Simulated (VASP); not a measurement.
Wanted: the native input for a VASP 6.6.1 run.

```
Task                   : single point
Functional             : r2SCAN
Potentials or basis    : VASP PAW PBE potentials, release 64 (W_sv, S)
Cutoff                 : 520 eV
k mesh                 : 12 × 12 × 2
Occupations            : gaussian, width 0.05 eV
Spin                   : no spin polarisation
Dipole correction      : no
Further INCAR settings : ALGO = Normal; EDIFF = 1e-07; NBANDS = 20
```

The system is WS2, a slab with vacuum.

```
W S
1.0
     3.18110    0.00000    0.00000
    -1.59055    2.75491    0.00000
     0.00000    0.00000   16.95074
W S
1 2
Cartesian
  0.0000 1.8366 0.0000
  1.5905 0.9183 15.3917
  1.5905 0.9183 1.5591
```

The input as run:

POSCAR

```
WS2
1.0
    3.1810954022      0.0000000000      0.0000000000
   -1.5905477011      2.7549094302      0.0000000000
    0.0000000000      0.0000000000     16.9507400035
W S
1 2
Direct
    0.3333333333      0.6666666667      0.0000000000
    0.6666666667      0.3333333333      0.9080224902
    0.6666666667      0.3333333333      0.0919775098
```

INCAR.step1

```
PREC = Accurate ; ENCUT = 520
ISMEAR = 0 ; SIGMA = 0.05
LREAL = False ; LASPH = True
NELM = 80 ; NBANDS = 20
GGA = PE ; ALGO = Normal
EDIFF = 1E-4 ; LWAVE = True
LCHARG = False
```

INCAR.step2

```
PREC = Accurate ; ENCUT = 520
EDIFF = 1E-7 ; ISMEAR = 0
SIGMA = 0.05 ; LREAL = False
LASPH = True ; NELM = 80
ALGO = Normal ; ISIF = 2
LWAVE = False ; LCHARG = False
METAGGA = R2SCAN ; LMIXTAU = True
NBANDS = 20 ; ISTART = 1
```

KPOINTS

```
regular mesh
0
Gamma
  12 12 2
```

Potentials or basis: VASP PAW PBE potentials, release 64 (W_sv, S).

Run with:

```sh
$ cat potpaw_PBE.64/W_sv/POTCAR potpaw_PBE.64/S/POTCAR > POTCAR
$ cp INCAR.step1 INCAR
$ mpirun -np 1 vasp_std > vasp.out
$ cp INCAR.step2 INCAR
$ mpirun -np 1 vasp_std > vasp.out
```

Results of the run:

```json
{
 "Largest force": "0.022 eV/Å",
 "Band gap on the k mesh": "1.91 eV (least direct gap 1.93 eV)"
}
```

Caveat: there is no dipole correction, which matters where the two faces differ; the PAW data sets were made with another functional, which shifts forces and pressure a little; spin-orbit coupling is left out, which moves the levels of the heavy elements.

It took 5 min on 1 thread of Intel(R) Xeon(R) Platinum 8559C (Emerald Rapids) (shared host), peak memory 0.34 GiB.
